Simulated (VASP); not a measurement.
# Cr: single point with PBEsol

Crystal: Cr.

```
Cr
1.0
    -1.66461    1.66461    1.08200
     1.66461   -1.66461    1.08200
     1.66461    1.66461   -1.08200
Cr
1
Direct
  0.00000 0.00000 0.00000
```

This cell differs from its parent crystal: ratio of the length along z to the lengths across it x 0.65, volume and fractional coordinates fixed.

```yaml
Program: VASP 6.6.1
Task: single point
Functional: PBEsol
Potentials_or_basis: VASP PAW PBE potentials, release 64 (Cr_pv)
Cutoff: 520 eV
k_mesh: 26 × 26 × 26
Occupations: gaussian, width 0.15 eV
Spin: no spin polarisation
```

```
Pressure               : 0.9 GPa
Band gap on the k mesh : zero (band 6 reaches 13.03 eV, above the bottom of band 7 at 9.29 eV)
```

Stress tensor (GPa, compression positive):
```
-16.87   0.00   0.00
  0.00 -16.87   0.00
  0.00   0.00  36.34
```

Levels at points of the mesh, in eV from the Fermi level:
| k point | band 3 | band 4 | band 5 | band 6 | band 7 | band 8 | band 9 | band 10 |
| --- | --- | --- | --- | --- | --- | --- | --- | --- |
| (0.00, 0.00, 0.00) | -41.97 | -7.83 | -2.83 | -2.22 | 1.47 | 1.47 | 1.59 | 7.22 |
| (0.50, 0.00, 0.00) | -42.85 | -4.37 | -3.39 | 0.62 | 1.84 | 3.15 | 3.40 | 7.22 |
| (0.50, 0.50, 0.00) | -42.04 | -4.33 | -2.05 | -1.29 | 0.14 | 1.16 | 2.86 | 6.80 |
| (0.50, 0.50, 0.50) | -42.11 | -4.72 | -4.03 | 2.50 | 2.72 | 2.72 | 5.45 | 5.45 |

Run time: 2.3 min on 1 thread of Intel(R) Xeon(R) Platinum 8488C (Sapphire Rapids) (shared host), peak memory 0.29 GiB.

Caveat: the PAW data sets were made with another functional, which shifts forces and pressure a little; the run has no spin polarisation. Spin polarisation is off, so any magnetic state and its effect on volume and gap are missing.
